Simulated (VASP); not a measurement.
**TiSi16 (a cell with a defect): single point with PBE**

System: TiSi16 (a cell with a defect).

```xyz
17
Lattice="0.0000 5.4300 5.4300 5.4300 0.0000 5.4300 5.4300 5.4300 0.0000" Properties=species:S:1:pos:R:3 pbc="T T T"
Si   -0.1413    0.1419   -0.1398
Si    1.2491    1.2598    1.2575
Si    2.7863    2.6474   -0.0963
Si    4.1775    4.1801    1.2610
Si    2.6539   -0.0072    2.6604
Si    3.9420    1.4855    3.9483
Si    5.4391    2.7709    2.6629
Si    6.8251    4.0347    4.0722
Si   -0.1009    2.6458    2.7892
Si    1.2557    4.1766    4.1800
Si    2.7907    5.5318    2.7926
Si    4.2133    6.6528    4.2183
Si    2.6568    2.7704    5.4447
Si    4.0652    4.0347    6.8310
Si    5.5554    5.3037    5.5617
Si    6.8271    6.7898    6.8331
Ti    2.4340    2.9984    2.4364
```

```yaml
Program: VASP 6.6.1
Task: single point
Functional: PBE
Potentials_or_basis: VASP PAW PBE potentials, release 64 (Si, Ti_sv)
Cutoff: 520 eV
k_mesh: 2 × 2 × 2
Occupations: gaussian, width 0.02 eV
Spin: no spin polarisation
Dipole_correction: no
Further_INCAR_settings: LREAL = Auto; ALGO = Normal; EDIFF = 1e-06; NBANDS = 52
```

```
Pressure               : 4.3 GPa
Largest force          : 2.152 eV/Å
Band gap on the k mesh : zero (bands 38 and 39 overlap by 0.29 eV)
```

Forces on the atoms (eV/Å):
```
Si  -0.132  0.133 -0.130
Si  -0.127  0.235 -0.146
Si  -0.098  0.097  0.089
Si  -0.238  0.127 -0.146
Si  -0.105 -0.021 -0.104
Si   0.053 -0.049  0.053
Si   0.022  0.104 -0.102
Si  -0.087  0.085 -0.048
Si   0.076  0.102 -0.090
Si  -0.137  0.136 -0.242
Si  -0.106 -0.075 -0.095
Si  -0.051  0.050 -0.053
Si  -0.099  0.100  0.022
Si  -0.048  0.084 -0.086
Si  -0.079  0.081 -0.078
Si  -0.085  0.054 -0.086
Ti   1.243 -1.243  1.243
```

Stress tensor (GPa, compression positive):
```
 4.34  0.33 -0.38
 0.33  4.34  0.37
-0.38  0.37  4.36
```

Levels at points of the mesh, in eV from the Fermi level:
```
           k point  band 35  band 36  band 37  band 38  band 39  band 40  band 41  band 42
(0.00, 0.00, 0.00)    -1.11    -0.73    -0.60    -0.28    -0.27    -0.04    -0.04     0.16
(0.50, 0.00, 0.00)    -1.36    -1.33    -0.20     0.00     0.12     0.46     0.64     0.78
(0.00, 0.50, 0.00)    -1.34    -1.34    -0.24    -0.15    -0.14     0.68     0.68     0.88
(0.00, 0.00, 0.50)    -1.36    -1.33    -0.20     0.00     0.12     0.46     0.63     0.77
(0.50, 0.50, 0.50)    -1.36    -1.33    -0.20     0.00     0.12     0.46     0.63     0.77
(0.50, 0.50, 0.00)    -1.92    -1.81    -0.38     0.02     0.36     0.84     0.98     1.07
(0.00, 0.50, 0.50)    -1.93    -1.81    -0.37     0.02     0.36     0.83     0.97     1.08
(0.50, 0.00, 0.50)    -1.93    -1.81    -0.37     0.02     0.36     0.83     0.97     1.07
```

Run time: 3.1 min on 1 thread of Intel(R) Xeon(R) 6975P-C (Granite Rapids), with other jobs on the host, peak memory 0.5 GiB.

Caveat: the k points lie up to 0.50 Å⁻¹ apart.
